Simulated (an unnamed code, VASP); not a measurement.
**Ge3Sb4 in VASP and in the unnamed code**

```
Ge Sb
1.0
    -2.89596    2.89596    5.51558
     2.89596   -2.89596    5.51558
     2.89596    2.89596   -5.51558
Ge Sb
3 4
Direct
  0.75000 0.25000 0.50000
  0.00000 0.00000 0.00000
  0.25000 0.75000 0.50000
  0.50000 0.00000 0.50000
  0.72619 0.72619 0.00000
  0.00000 0.50000 0.50000
  0.27381 0.27381 0.00000
```

Change from the starting cell: ordered vacancies on the cation sites of rock salt (I4/mmm, No. 139).

Alike in both runs: functional PBE; k mesh 4 × 4 × 4; occupations gaussian, width 0.1 eV; no spin polarisation.

The unnamed code relaxed the structure, and its values are those at the end. VASP's run is a single point on that final structure, the one shown.

|  | VASP | unnamed code |
| --- | --- | --- |
| version | VASP 6.6.1 | unnamed code |
| potentials or method | VASP PAW PBE potentials, release 64 (Ge_d, Sb) | scalar-relativistic, plane waves, PAW |
| plane-wave cutoff (eV) | 520 | 420 |
| valence electrons in the cell | 62 | 102 |

```tsv
	VASP	unnamed code	unnamed code less VASP
gap on the k mesh at the Fermi level (eV)	none	none	-
pressure (GPa)	-0.1	0.0	+0.06
```

A gap of «none» marks a metal or a gap that the smearing closes. With one functional, cell and mesh, what is left measures potentials, basis and numerics. VASP's potentials hold 62 valence electrons a cell and the unnamed code's 102, so a difference there can come from the potentials and not from the codes.

The k mesh is coarse, so the values compare programs but aren't converged. Neither program's run includes spin-orbit coupling.

Cost of the runs:

|  | VASP | unnamed code |
| --- | --- | --- |
| wall time | not given | 106 s |
| run on | 1 core | 1 thread |
| processor | virtual AMD Turin | Arm Neoverse V2 |
| launch command | `mpirun -np 1 vasp_std > vasp.out` | `dft run input.yaml --threads 1 --pin off --max-ram 2560MiB --backend cpu --events-out ev --progress --plain --runs-dir out` |

Each time is that of a single run on a host shared with other jobs, which can slow it. The unnamed code's time covers its whole relaxation, of 8 steps. The unnamed code was a development build. These times show the scale of the cost.
